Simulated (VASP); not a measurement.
# Ba8Ti9O24 (a cell with a defect) in VASP: single point with PBEsol

Aim: the single point of Ba8Ti9O24 (a cell with a defect) with PBEsol.

Program: VASP 6.6.1. These are calculated values, not measurements. Logs are shortened: lines on timing, memory, paths and dates and some standing lists are left out, and cuts for length are marked.

### 1 The cell of the first run

The cell holds a defect, 41 atoms: a = 8.009 Å, b = 8.009 Å, c = 8.009 Å, α = 89.86°, β = 89.86°, γ = 89.85°.

### 2 Single point, PBEsol

Input file INCAR:

```
SYSTEM = Ba8Ti9O24
  PREC = Accurate
  ENCUT = 520
  EDIFF = 1E-6
  ISMEAR = 0
  SIGMA = 0.02
  LREAL = Auto
  LASPH = .TRUE.
  NELM = 60
  ALGO = Normal
  ISIF = 2
  LWAVE = .FALSE.
  LCHARG = .FALSE.
  GGA = PS
  NBANDS = 192
  KPAR = 2
  NCORE = 2
```

Input file KPOINTS:

```
Automatic mesh
0
G
  2 2 2
  0 0 0
```

Input file POSCAR:

```
Ba8Ti9O24
1.0
    5.6557650000      3.2653580000      4.6354540000
   -5.6557650000      3.2653580000      4.6354540000
    0.0000000000     -6.5307150000      4.6354540000
Ba Ti O
8 9 24
Direct
   -0.0013594230     -0.0002580689     -0.0007600531
   -0.0029736010     -0.0006715252      0.4993309857
   -0.0031376249      0.4994628191     -0.0007523765
   -0.0652683949      0.4987889872      0.4986198194
    0.5035495644     -0.0005123971     -0.0010188106
    0.5052440102     -0.0003919206      0.4995034708
    0.5053349073      0.4996164943     -0.0005138643
    0.5676561535      0.4999823728      0.4997149627
    0.2512248929      0.2412359701      0.2409861736
    0.2509382652      0.2412329468      0.7575432712
    0.2512141465      0.7579376401      0.2407829555
    0.2515015411      0.7577345618      0.7574775782
    0.7510234001      0.2423617071      0.2421107041
    0.7509272521      0.2422086260      0.7568497760
    0.7512487948      0.7571077723      0.2419475024
    0.7517419538      0.7569253375      0.7566169721
    0.2509949086      0.4995915176      0.4990137208
    0.2508777898      0.2494321851     -0.0007302142
    0.0018752775      0.2478280354      0.2476671712
    0.2508958654     -0.0003930407      0.2488510681
    0.2508018244      0.2592654009      0.4992701557
    0.0019686572      0.2475883037      0.7508911074
    0.2510162462     -0.0004667981      0.7494915403
    0.2509921480      0.7498535752     -0.0007540386
    0.0018229289      0.7512488686      0.2472423033
    0.2507469111      0.4997139385      0.2588836504
    0.2505147546      0.7398301700      0.4991650565
    0.0019618293      0.7514561948      0.7512427923
    0.2506689921      0.4996370804      0.7394006531
    0.7510116191      0.2449582381     -0.0007842723
    0.4995563894      0.2477694075      0.2474760068
    0.7509235833     -0.0005837725      0.2447614241
    0.7508428371      0.2394715195      0.4991019983
    0.4997232312      0.2480315503      0.7512015235
    0.7507740711     -0.0005398537      0.7535550554
    0.7507480865      0.7537963037     -0.0007717285
    0.4995695501      0.7514122275      0.2477357158
    0.7508796195      0.4992530049      0.2393352896
    0.7510013192      0.7596415297      0.4991777641
    0.4996911120      0.7511939591      0.7508985730
    0.7509971035      0.4993876395      0.7594309082
```

Potentials or basis: VASP PAW PBE potentials, release 64 (Ba_sv, Ti_sv, O).

Started as:

```sh
$ cat potpaw_PBE.64/Ba_sv/POTCAR potpaw_PBE.64/Ti_sv/POTCAR potpaw_PBE.64/O/POTCAR > POTCAR
$ mpirun -np 4 vasp_std > vasp.out
```

OUTCAR:

```text
SYSTEM = Ba8Ti9O24
   PREC = Accurate
   ENCUT = 520
   EDIFF = 1E-6
   ISMEAR = 0
   LREAL = Auto
   LASPH = .TRUE.
   NELM = 60
   ISIF = 2
   GGA = PS

 ion  position               nearest neighbor table
   1  0.999  1.000  0.999-  30 2.79  32 2.79  35 2.80  36 2.80  22 2.81  25 2.81  28 2.81  19 2.82
                            23 2.84  24 2.84  20 2.85  18 2.85  14 3.38  15 3.39  13 3.39  16 3.39
   2  0.997  0.999  0.499-  33 2.75  39 2.75  28 2.83  19 2.83  35 2.83  22 2.83  25 2.84  32 2.84
                            20 2.85  23 2.86  27 2.90  21 2.91  16 3.44  13 3.45  14 3.45  15 3.46
   3  0.997  0.499  0.999-  38 2.75  41 2.75  28 2.83  19 2.83  36 2.83  25 2.83  22 2.84  30 2.84
                            18 2.85  24 2.86  29 2.91  26 2.91  16 3.44  13 3.45  15 3.45  14 3.46
   4  0.935  0.499  0.499-  17 2.53  38 2.55  33 2.55  41 2.55  39 2.55  19 2.89  22 2.90  25 2.90
                            28 2.92   8 2.94  21 3.17  26 3.17  29 3.19  27 3.19  15 3.26  14 3.26
   5  0.504  0.999  0.999-  35 2.79  36 2.79  30 2.80  32 2.80  34 2.81  37 2.81  40 2.81  31 2.82
                            20 2.84  18 2.84  23 2.85  24 2.85  14 3.38  15 3.39  16 3.39  11 3.40
   6  0.505  1.000  0.500-  39 2.75  33 2.75  40 2.83  31 2.83  32 2.83  35 2.83  37 2.84  34 2.84
                            23 2.85  20 2.86  21 2.91  27 2.92  13 3.45  15 3.45  16 3.45  14 3.46
   7  0.505  0.500  0.999-  41 2.75  38 2.75  31 2.83  40 2.83  30 2.83  36 2.83  34 2.83  37 2.84
                            24 2.85  18 2.86  26 2.91  29 2.92  13 3.45  14 3.45  16 3.45  15 3.46
   8  0.568  0.500  0.500-  17 2.54  38 2.55  33 2.55  39 2.55  41 2.55  40 2.90  34 2.90  37 2.90
                            31 2.91   4 2.94  29 3.18  27 3.18  21 3.19  26 3.19  14 3.26  15 3.26
   9  0.251  0.241  0.241-  20 1.94  18 1.94  31 1.99  19 2.00  21 2.07  26 2.08   5 3.40   1 3.41
[... 26 lines left out ...]
  28  0.002  0.751  0.751-  12 2.00  16 2.00   1 2.81   2 2.83   3 2.83   4 2.92
  29  0.251  0.500  0.739-  17 1.93  12 2.07  10 2.07   3 2.91   7 2.92   8 3.18   4 3.19
  30  0.751  0.245  0.999-  14 1.94  13 1.95   1 2.79   5 2.80   7 2.83   3 2.84
  31  0.500  0.248  0.247-   9 1.99  13 2.01   5 2.82   7 2.83   6 2.83   8 2.91
  32  0.751  0.999  0.245-  15 1.94  13 1.95   1 2.79   5 2.80   6 2.83   2 2.84
  33  0.751  0.239  0.499-  13 2.06  14 2.06   8 2.55   4 2.55   2 2.75   6 2.75
  34  0.500  0.248  0.751-  10 1.99  14 2.01   5 2.81   7 2.83   6 2.84   8 2.90
  35  0.751  0.999  0.754-  16 1.94  14 1.94   5 2.79   1 2.80   2 2.83   6 2.83
  36  0.751  0.754  0.999-  16 1.94  15 1.94   5 2.79   1 2.80   3 2.83   7 2.83
  37  0.500  0.751  0.248-  11 1.99  15 2.02   5 2.81   6 2.84   7 2.84   8 2.90
  38  0.751  0.499  0.239-  13 2.06  15 2.07   8 2.55   4 2.55   3 2.75   7 2.75
  39  0.751  0.760  0.499-  15 2.06  16 2.06   8 2.55   4 2.55   6 2.75   2 2.75
  40  0.500  0.751  0.751-  12 1.99  16 2.02   5 2.81   6 2.83   7 2.83   8 2.90
  41  0.751  0.499  0.759-  14 2.06  16 2.06   8 2.55   4 2.55   7 2.75   3 2.75

  LATTYP: Found a trigonal (rhomboedric) cell.
 ALAT       =     8.0085998900
 COS(alpha) =     0.0025306705

  Lattice vectors:

 A1 = (   5.6557650000,   3.2653580000,   4.6354540000)
 A2 = (  -5.6557650000,   3.2653580000,   4.6354540000)
 A3 = (   0.0000000000,  -6.5307150000,   4.6354540000)

Analysis of symmetry for initial positions (statically):
=====================================================================
 Subroutine PRICEL returns:
 Original cell was already a primitive cell.

 Routine SETGRP: Setting up the symmetry group for a
 trigonal (rhombohedral) supercell.

 Subroutine GETGRP returns: Found  1 space group operations
 (whereof  1 operations were pure point group operations)
 out of a pool of 12 trial point group operations.

The static configuration has the point symmetry C_1 .

Analysis of symmetry for dynamics (positions and initial velocities):
=====================================================================
 Subroutine PRICEL returns:
 Original cell was already a primitive cell.

 Routine SETGRP: Setting up the symmetry group for a
 trigonal (rhombohedral) supercell.

 Subroutine GETGRP returns: Found  1 space group operations
 (whereof  1 operations were pure point group operations)
 out of a pool of 12 trial point group operations.

The dynamic configuration has the point symmetry C_1 .

 Subroutine INISYM returns: Found  1 space group operations
 (whereof  1 operations are pure point group operations),
 and found     1 'primitive' translations

----------------------------------------------------------------------------------------

                                     Primitive cell

  volume of cell :     513.6480

  direct lattice vectors                    reciprocal lattice vectors
     5.655765000  3.265358000  4.635454000     0.088405370  0.051040861  0.071909530
    -5.655765000  3.265358000  4.635454000    -0.088405370  0.051040861  0.071909530
[... 109 lines left out ...]

  Shift w.r.t. Gamma in fractional coordinates (k-lattice)
     0.000000000  0.000000000  0.000000000

 Subroutine IBZKPT returns following result:
 ===========================================

 Found      8 irreducible k-points:

 Following reciprocal coordinates:
            Coordinates               Weight
  0.000000  0.000000  0.000000      1.000000
  0.500000  0.000000 -0.000000      1.000000
  0.000000  0.500000 -0.000000      1.000000
 -0.000000 -0.000000  0.500000      1.000000
  0.500000  0.500000 -0.000000      1.000000
  0.500000  0.000000  0.500000      1.000000
  0.000000  0.500000  0.500000      1.000000
  0.500000  0.500000  0.500000      1.000000
   k-points           NKPTS =      8   k-points in BZ     NKDIM =      8   number of bands    NBANDS=    192
   number of dos      NEDOS =    301   number of ions     NIONS =     41
   total plane-waves  NPLWV = 216000
   dimension x,y,z NGX =    60 NGY =   60 NGZ =   60
   dimension x,y,z NGXF=   120 NGYF=  120 NGZF=  120
   ions per type =               8   9  24
   NGX,Y,Z   is equivalent  to a cutoff of  12.46, 12.46, 12.46 a.u.
   NGXF,Y,Z  is equivalent  to a cutoff of  24.91, 24.91, 24.91 a.u.
 SYSTEM =  Ba8Ti9O24
   PREC   = accura    normal or accurate (medium, high low for compatibility)
   ISTART =      0    job   : 0-new  1-cont  2-samecut
   ICHARG =      2    charge: 1-file 2-atom 10-const
   ISPIN  =      1    spin polarized calculation?
   LNONCOLLINEAR =      F non collinear calculations
   LSORBIT =      F    spin-orbit coupling
   LASPH  =      T    aspherical Exc in radial PAW
   ENCUT  =  520.0 eV  38.22 Ry    6.18 a.u.  14.89 14.89 14.89*2*pi/ulx,y,z
   NELM   =     60;   NELMIN=  2; NELMDL= -5     # of ELM steps
   EDIFF  = 0.1E-05   stopping-criterion for ELM
   LREAL  =      T    real-space projection
   EDIFFG = 0.1E-04   stopping-criterion for IOM
   NSW    =      0    number of steps for IOM
   IBRION =     -1    ionic relax: 0-MD 1-quasi-New 2-CG
   NFREE  =      0    steps in history (QN), initial steepest desc. (CG)
   ISIF   =      2    stress and relaxation
   ISYM   =      2    0-nonsym 1-usesym 2-fastsym
   POTIM  = 0.5000    time-step for ionic-motion
   TEBEG  =    0.0;   TEEND  =   0.0 temperature during run
   PSTRESS=    0.0 pullay stress
   NELECT =     332.0000    total number of electrons
   NUPDOWN=      -1.0000    fix difference up-down
   EMIN   =  10.00;   EMAX   =-10.00  energy-range for DOS
   EFERMI =   0.00;   METHOD = LEGACY
   ISMEAR =     0;   SIGMA  =   0.02  broadening in eV -4-tet -1-fermi 0-gaus
   EFERMI_NEDOS =   21; number of points for ismear=-14 and -15
   IALGO  =     38    algorithm
   IMIX   =      4    mixing-type and parameters
     AMIX     =   0.40;   BMIX     =  1.00
     AMIX_MAG =   1.60;   BMIX_MAG =  1.00
  volume/ion in A,a.u.               =      12.53        84.54
  Fermi-wavevector in a.u.,A,eV,Ry     =   1.415464  2.674840 27.259813  2.003540
  Thomas-Fermi vector in A             =   2.536900
   LORBIT       =      0    0 simple, 1 ext, 2 COOP (PROOUT), +10 PAW based schemes
   GGA     = PS    functional components
   LHFCALC =     F    Hartree Fock is set to
   AEXX    =    0.0000 exact exchange contribution
   IVDW    =     0    specifies the selected vdW correction
   LEPSILON=     F    determine dielectric tensor
   LRPA    =     F    only Hartree local field effects (RPA)
 non-spin polarized calculation
 Gauss-broadening in eV      SIGMA  =   0.02
  energy-cutoff  :      520.00
  volume of cell :      513.65
 maximum number of plane-waves:     13853
 NGX is ok and might be reduce to    60

 number of electron     331.9999864 magnetization

 Free energy of the ion-electron system (eV)
  ---------------------------------------------------
  ext. energy  EPLUGINS =         0.00000000
  ---------------------------------------------------
  free energy    TOTEN  =      -340.54973581 eV

  energy without entropy =     -340.54973577  energy(sigma->0) =     -340.54973579

 E-fermi :   6.5012     XC(G=0): -11.6606

 val. band max:        6.4338438725   @ k =   0.0000   0.0000   0.0000
 cond. band min:       6.5694519181   @ k =   0.0000   0.5000   0.5000
 fundamental gap:      0.1356080456
 Fermi energy:         6.5011959440

 k-point     1 :       0.0000    0.0000    0.0000
  band No.  band energies     occupation
      1     -51.7570      2.00000
      2     -51.7541      2.00000
      3     -51.7534      2.00000
      4     -51.7518      2.00000
      5     -51.5278      2.00000
      6     -51.5265      2.00000
[... 1437 lines left out ...]
    177       7.5522      0.00000
    178       7.5652      0.00000
 [bands above 178 left out]

------------------------ aborting loop because EDIFF is reached ----------------------------------------

  FORCE on cell =-STRESS in cart. coord.  units (eV):
  Direction    XX          YY          ZZ          XY          YZ          ZX
  --------------------------------------------------------------------------------------
  -------------------------------------------------------------------------------------
  Total       17.3900984     13.0663852     12.7050158      3.7783567      3.2067784      5.5147926
  in kB       54.2434098     40.7568301     39.6296424     11.7854967     10.0026229     17.2018093
  external PRESSURE =      44.8766274 kB  Pullay stress =       0.0000000 kB

 VOLUME and BASIS-vectors are now :
 -----------------------------------------------------------------------------
  energy-cutoff  :      520.00
  volume of cell :      513.65
      direct lattice vectors                 reciprocal lattice vectors
     5.655765000  3.265358000  4.635454000     0.088405370  0.051040861  0.071909530
    -5.655765000  3.265358000  4.635454000    -0.088405370  0.051040861  0.071909530
     0.000000000 -6.530715000  4.635454000     0.000000000 -0.102081722  0.071909541

 POSITION                                       TOTAL-FORCE (eV/Angst)
 -----------------------------------------------------------------------------------
     -0.00623     -0.00032     13.89534         0.024133      0.001874      0.007504
     -0.01302      3.25782     11.56864         0.025572      0.022245      0.017561
      2.81317     -1.63976     11.56811         0.031327      0.028217      0.025115
      2.46559      1.42461      8.95635         0.238835      0.134099      0.216652
     -2.80491     -1.61611     11.59799        -0.020063     -0.024979     -0.002227
     -2.79601      1.65177      9.29110        -0.036680     -0.006492     -0.031804
[... 33 lines left out ...]
     -1.42244     -0.81932      9.27918         0.000766      0.000655     -0.027826
      1.42304     -0.87667      9.31641         0.005324     -0.096810      0.089269
 -----------------------------------------------------------------------------------
    total drift:                               -0.035246     -0.023585      0.003024

  FREE ENERGIE OF THE ION-ELECTRON SYSTEM (eV)
  ---------------------------------------------------
  free  energy   TOTEN  =      -340.5497358079 eV

  energy  without entropy=     -340.5497357740  energy(sigma->0) =     -340.54973579
```

Run time: 18 min. Hardware: 4 MPI ranks of Oxide Virtual Turin-like, shared host; peak memory 0.49 GiB.

Results:

```yaml
Free_energy: -340.5497 eV
Pressure: 4.5 GPa
Largest_force: 0.408 eV/Å
Band_gap_on_the_k_mesh: zero (bands 166 and 167 overlap by 0.64 eV)
```

Forces in eV/Å, atoms in the order of the input:
```
Ba   0.024  0.002  0.008
Ba   0.026  0.022  0.018
Ba   0.031  0.028  0.025
Ba   0.239  0.134  0.217
Ba  -0.020 -0.025 -0.002
Ba  -0.037 -0.006 -0.032
Ba  -0.039 -0.019 -0.032
Ba  -0.298 -0.174 -0.217
Ti  -0.029 -0.009  0.000
Ti  -0.025  0.018  0.003
Ti  -0.003 -0.025 -0.001
Ti   0.007 -0.002 -0.015
Ti   0.004 -0.012 -0.019
Ti  -0.005  0.011 -0.005
Ti  -0.008 -0.005 -0.010
Ti   0.007 -0.008 -0.028
Ti   0.032  0.006  0.032
O   -0.007  0.001  0.001
O    0.011  0.010  0.022
O   -0.003 -0.014  0.011
O   -0.010  0.006  0.012
O    0.002  0.022  0.016
O   -0.004  0.007  0.000
O    0.010  0.002 -0.007
O    0.026 -0.008  0.017
O    0.009 -0.010  0.004
O    0.017  0.003 -0.004
O    0.021  0.013 -0.018
O    0.017  0.009 -0.017
O   -0.015 -0.002  0.012
O   -0.011 -0.007  0.012
O   -0.008 -0.006  0.015
O    0.108 -0.063 -0.083
O   -0.014  0.018 -0.012
O    0.002  0.009  0.009
O    0.009  0.000  0.009
O    0.011 -0.016 -0.007
O   -0.003  0.132 -0.084
O   -0.081  0.057  0.092
O    0.001  0.001 -0.028
O    0.005 -0.097  0.089
```

Levels at points of the mesh, in eV from the Fermi level:
| k point | band 163 | band 164 | band 165 | band 166 | band 167 | band 168 |
| --- | --- | --- | --- | --- | --- | --- |
| (0.00, 0.00, 0.00) | -2.49 | -2.43 | -0.59 | -0.54 | -0.44 | -0.43 |
| (0.50, 0.00, 0.00) | -2.79 | -2.72 | -0.51 | -0.29 | 0.21 | 0.22 |
| (0.00, 0.50, 0.00) | -2.52 | -2.46 | -0.62 | -0.37 | -0.23 | 0.19 |
| (0.00, 0.00, 0.50) | -2.52 | -2.46 | -0.62 | -0.37 | -0.23 | 0.19 |
| (0.50, 0.50, 0.00) | -2.82 | -2.82 | 0.16 | 0.18 | 0.20 | 0.32 |
| (0.50, 0.00, 0.50) | -2.82 | -2.82 | 0.16 | 0.18 | 0.20 | 0.32 |
| (0.00, 0.50, 0.50) | -2.88 | -2.84 | -0.71 | 0.07 | 0.07 | 0.46 |
| (0.50, 0.50, 0.50) | -2.93 | -2.92 | 0.19 | 0.20 | 0.29 | 0.51 |

Caveat: the k points lie up to 0.39 Å⁻¹ apart, too coarse for converged energies and pressures of a metal; the PAW data sets were made with another functional, which shifts forces and pressure a little; spin-orbit coupling is left out, which moves the levels of the heavy elements; semilocal functionals often make such compounds metallic where correlation or magnetic order opens a gap, which also shifts bond lengths.

The gap in the log of VASP goes by the Fermi energy; the results here count the filled bands.